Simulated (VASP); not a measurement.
# KPt (P-6m2) in VASP: a series of runs, part 2 of 2

VASP 6.6.1.

## 4. Single point, r2SCAN

This run uses another cell than the first one, of 18.12 Å³/atom.

POSCAR reads:

```
KPt
1.0
    2.8511514638      0.0000000000      0.0000000000
   -1.4255757319      2.4691695976      0.0000000000
    0.0000000000      0.0000000000      5.1488301513
Pt K
1 1
Direct
    0.6666666667      0.3333333333      0.0000000000
    0.0000000000      0.0000000000      0.5000000000
```

INCAR.step1 reads:

```
SYSTEM = KPt
  PREC = Accurate
  ENCUT = 520
  ISMEAR = -1
  SIGMA = 0.05
  LREAL = .FALSE.
  LASPH = .TRUE.
  NELM = 100
  NBANDS = 16
  GGA = PE
  ALGO = Normal
  EDIFF = 1E-4
  LWAVE = .TRUE.
  LCHARG = .FALSE.
```

INCAR.step2 reads:

```
SYSTEM = KPt
  PREC = Accurate
  ENCUT = 520
  EDIFF = 1E-6
  ISMEAR = -1
  SIGMA = 0.05
  LREAL = .FALSE.
  LASPH = .TRUE.
  NELM = 100
  ALGO = Normal
  ISIF = 2
  LWAVE = .FALSE.
  LCHARG = .TRUE.
  METAGGA = R2SCAN
  LMIXTAU = .TRUE.
  LELF = .TRUE.
  LVHAR = .TRUE.
  NBANDS = 16
  ISTART = 1
```

KPOINTS reads:

```
Automatic mesh
0
G
  10 10 5
  0 0 0
```

Potentials or basis: VASP PAW PBE potentials, release 64 (Pt, K_sv).

Run with:

```sh
$ cat potpaw_PBE.64/Pt/POTCAR potpaw_PBE.64/K_sv/POTCAR > POTCAR
$ cp INCAR.step1 INCAR
$ mpirun -np 1 vasp_std > vasp.out
$ cp INCAR.step2 INCAR
$ mpirun -np 1 vasp_std > vasp.out
```

OUTCAR:

```text
SYSTEM = KPt
   PREC = Accurate
   ENCUT = 520
   EDIFF = 1E-6
   ISMEAR = -1
   LREAL = .FALSE.
   LASPH = .TRUE.
   NELM = 100
   ISIF = 2
   METAGGA = R2SCAN
   ISTART = 1

 ion  position               nearest neighbor table
   1  0.667  0.333  0.000-   2 3.06   2 3.06   2 3.06   2 3.06   2 3.06   2 3.06
   2  0.000  0.000  0.500-   1 3.06   1 3.06   1 3.06   1 3.06   1 3.06   1 3.06

  LATTYP: Found a hexagonal cell.
 ALAT       =     2.8511514638
 C/A-ratio  =     1.8058774557

  Lattice vectors:

 A1 = (   2.8511514638,   0.0000000000,   0.0000000000)
 A2 = (  -1.4255757319,   2.4691695976,   0.0000000000)
 A3 = (   0.0000000000,   0.0000000000,   5.1488301513)

Analysis of symmetry for initial positions (statically):
=====================================================================
 Subroutine PRICEL returns:
 Original cell was already a primitive cell.

 Routine SETGRP: Setting up the symmetry group for a
 hexagonal supercell.

 Subroutine GETGRP returns: Found 12 space group operations
 (whereof 12 operations were pure point group operations)
 out of a pool of 24 trial point group operations.

The static configuration has the point symmetry D_3h.

[... 159 lines left out ...]

 E-fermi :   7.0684     XC(G=0): -12.1034

 val. band max:        7.0336862657   @ k =   0.3000   0.1000   0.2000
 cond. band min:       7.0761199100   @ k =   0.3000   0.1000   0.4000
 fundamental gap:      0.0424336443
 Fermi energy:         7.0683526319

 k-point     1 :       0.0000    0.0000    0.0000
  band No.  band energies     occupation
      1     -27.5357      2.00000
      2      -9.9517      2.00000
      3      -8.5817      2.00000
      4      -8.5817      2.00000
      5      -0.7446      2.00000
      6       2.9214      2.00000
[... 433 lines left out ...]
      3      -9.4550      2.00000
      4      -9.2669      2.00000
      5       1.6739      2.00000
      6       2.7568      2.00000
[... 8 lines left out ...]
     15      16.4417      0.00000
     16      16.7803      0.00000

 [... further k-points ...]

------------------------ aborting loop because EDIFF is reached ----------------------------------------

  FORCE on cell =-STRESS in cart. coord.  units (eV):
  Direction    XX          YY          ZZ          XY          YZ          ZX
  --------------------------------------------------------------------------------------
  -------------------------------------------------------------------------------------
  Total        2.3554837      2.3554837      2.4153257      0.0000000      0.0000000     -0.0000000
  in kB      104.1144270    104.1144270    106.7594938      0.0000000      0.0000000     -0.0000000
  external PRESSURE =     104.9961159 kB  Pullay stress =       0.0000000 kB

 VOLUME and BASIS-vectors are now :
 -----------------------------------------------------------------------------
  energy-cutoff  :      520.00
  volume of cell :       36.25
      direct lattice vectors                 reciprocal lattice vectors
     2.851151464  0.000000000  0.000000000     0.350735488  0.202497228  0.000000000
    -1.425575732  2.469169598  0.000000000     0.000000000  0.404994457  0.000000000
     0.000000000  0.000000000  5.148830151     0.000000000  0.000000000  0.194218875

 POSITION                                       TOTAL-FORCE (eV/Angst)
 -----------------------------------------------------------------------------------
      1.42558      0.82306      0.00000        -0.000000     -0.000000      0.000000
      0.00000      0.00000      2.57442         0.000000      0.000000      0.000000
 -----------------------------------------------------------------------------------
    total drift:                               -0.000000      0.000000      0.000000

  FREE ENERGIE OF THE ION-ELECTRON SYSTEM (eV)
  ---------------------------------------------------
  free  energy   TOTEN  =       -56.9813683094 eV

  energy  without entropy=      -56.9690155197  energy(sigma->0) =      -56.97519191
```

OSZICAR.step1:

```text
N       E                     dE             d eps       ncg     rms          rms(c)
DAV:   1     0.116787576820E+03    0.11679E+03   -0.93502E+03  1344   0.111E+03
DAV:   2    -0.235767099894E+01   -0.11915E+03   -0.11339E+03  1704   0.298E+02
DAV:   3    -0.673570066568E+01   -0.43780E+01   -0.43536E+01  2208   0.453E+01
DAV:   4    -0.678921125225E+01   -0.53511E-01   -0.53487E-01  1576   0.401E+00
DAV:   5    -0.679063795326E+01   -0.14267E-02   -0.14267E-02  1936   0.483E-01    0.121E+01
DAV:   6    -0.646923413237E+01    0.32140E+00   -0.82169E-01  1368   0.607E+00    0.606E+00
DAV:   7    -0.639003900595E+01    0.79195E-01   -0.12770E-01  1704   0.253E+00    0.388E+00
DAV:   8    -0.637788324521E+01    0.12156E-01   -0.77678E-02  1760   0.195E+00    0.701E-01
DAV:   9    -0.637665347116E+01    0.12298E-02   -0.54010E-03  1592   0.680E-01    0.121E-01
DAV:  10    -0.637661088067E+01    0.42590E-04   -0.29719E-04  1648   0.125E-01
   1 F= -.63766109E+01 E0= -.63707505E+01  d E =-.117207E-01
```

It took 68 s on 1 thread of Intel Xeon 6975P-C, shared host; peak memory 0.19 GiB.

Results:

```yaml
Free_energy: -56.9814 eV
Pressure: 10.5 GPa
Band_gap_on_the_k_mesh: zero (an odd number of electrons rules out a gap without spin polarisation)
```

Stress tensor (GPa, compression positive):
```
10.41  0.00  0.00
 0.00 10.41  0.00
 0.00  0.00 10.68
```

Levels at points of the mesh, in eV from the Fermi level:
| k point | band 6 | band 7 | band 8 | band 9 | band 10 | band 11 | band 12 | band 13 | band 14 | band 15 |
| --- | --- | --- | --- | --- | --- | --- | --- | --- | --- | --- |
| (0.00, 0.00, 0.00) | -4.15 | -3.08 | -3.08 | -1.35 | -1.35 | 1.75 | 2.16 | 5.63 | 5.63 | 9.60 |
| (0.50, 0.00, 0.00) | -4.34 | -2.87 | -2.05 | 0.16 | 0.23 | 1.49 | 2.08 | 4.52 | 8.58 | 10.44 |

Caveat: the cell stands under pressure; the PAW data sets were made with another functional, which shifts forces and pressure a little; spin-orbit coupling is left out, which moves the levels of the heavy elements.

## 5. Single point, r2SCAN

This run uses another cell than the first one, of 18.98 Å³/atom.

POSCAR reads:

```
KPt
1.0
    2.8959934116      0.0000000000      0.0000000000
   -1.4479967058      2.5080038636      0.0000000000
    0.0000000000      0.0000000000      5.2259947424
Pt K
1 1
Direct
    0.6666666667      0.3333333333      0.0000000000
    0.0000000000      0.0000000000      0.5000000000
```

INCAR.step1 reads:

```
  PREC = Accurate
  ENCUT = 520
  ISMEAR = -1
  SIGMA = 0.05
  LREAL = False
  LASPH = True
  NELM = 60
  NBANDS = 16
  GGA = PE
  ALGO = Normal
  EDIFF = 1E-4
  LWAVE = True
  LCHARG = False
```

INCAR.step2 reads:

```
  PREC = Accurate
  ENCUT = 520
  EDIFF = 1E-6
  ISMEAR = -1
  SIGMA = 0.05
  LREAL = False
  LASPH = True
  NELM = 60
  ALGO = Normal
  ISIF = 2
  LWAVE = False
  LCHARG = False
  METAGGA = R2SCAN
  LMIXTAU = True
  NBANDS = 16
  ISTART = 1
```

KPOINTS reads:

```
Automatic mesh
0
Gamma
  10 10 5
```

Run with:

```sh
$ cat potpaw_PBE.64/Pt/POTCAR potpaw_PBE.64/K_sv/POTCAR > POTCAR
$ cp INCAR.step1 INCAR
$ mpirun -np 1 vasp_std > vasp.out
$ cp INCAR.step2 INCAR
$ mpirun -np 1 vasp_std > vasp.out
```

Wall time 60 s (1 thread of Intel Xeon 6975P-C, shared host); peak memory 0.18 GiB.

The run converged. Its results:

```
Free energy            : -57.0659 eV
Pressure               : 5.4 GPa
Band gap on the k mesh : zero (an odd number of electrons rules out a gap without spin polarisation)
```

Stress tensor (GPa, compression positive):
```
5.30 0.00 0.00
0.00 5.30 0.00
0.00 0.00 5.51
```

Levels at points of the mesh, in eV from the Fermi level:
```
           k point  band 6  band 7  band 8  band 9  band 10  band 11  band 12  band 13  band 14  band 15
(0.00, 0.00, 0.00)   -3.92   -2.87   -2.87   -1.27    -1.27     1.70     2.14     5.69     5.69     9.51
(0.50, 0.00, 0.00)   -4.05   -2.71   -1.91    0.13     0.34     1.65     2.21     4.26     8.52    10.25
```

Caveat: the cell stands under pressure; the PAW data sets were made with another functional, which shifts forces and pressure a little; spin-orbit coupling is left out, which moves the levels of the heavy elements.

## 6. Summary

| cell | gap on the mesh (eV) | pressure (GPa) |
| --- | --- | --- |
| a = 2.738, b = 2.738, c = 4.923 Å, angles 90.0, 90.0, 120.0°, 2 atoms | none | 31.1 |
| a = 2.785, b = 2.785, c = 5.021 Å, angles 90.0, 90.0, 120.0°, 2 atoms | none | 20.8 |
| a = 2.851, b = 2.851, c = 5.149 Å, angles 90.0, 90.0, 120.0°, 2 atoms | none | 10.5 |
| a = 2.896, b = 2.896, c = 5.226 Å, angles 90.0, 90.0, 120.0°, 2 atoms | none | 5.4 |

Alike in all rows: task single point; level r2SCAN; potentials or basis VASP PAW PBE potentials, release 64 (Pt, K_sv); no spin polarisation; k mesh 10 × 10 × 5; cutoff (eV) 520; smearing fermi-dirac 0.05 eV.

Caveats: the cell stands under pressure; the PAW data sets were made with another functional, which shifts forces and pressure a little; spin-orbit coupling is left out, which moves the levels of the heavy elements.

Absolute energies hang on the potentials; compare differences alone.

The gap in the log of VASP goes by the Fermi energy; the results here count the filled bands.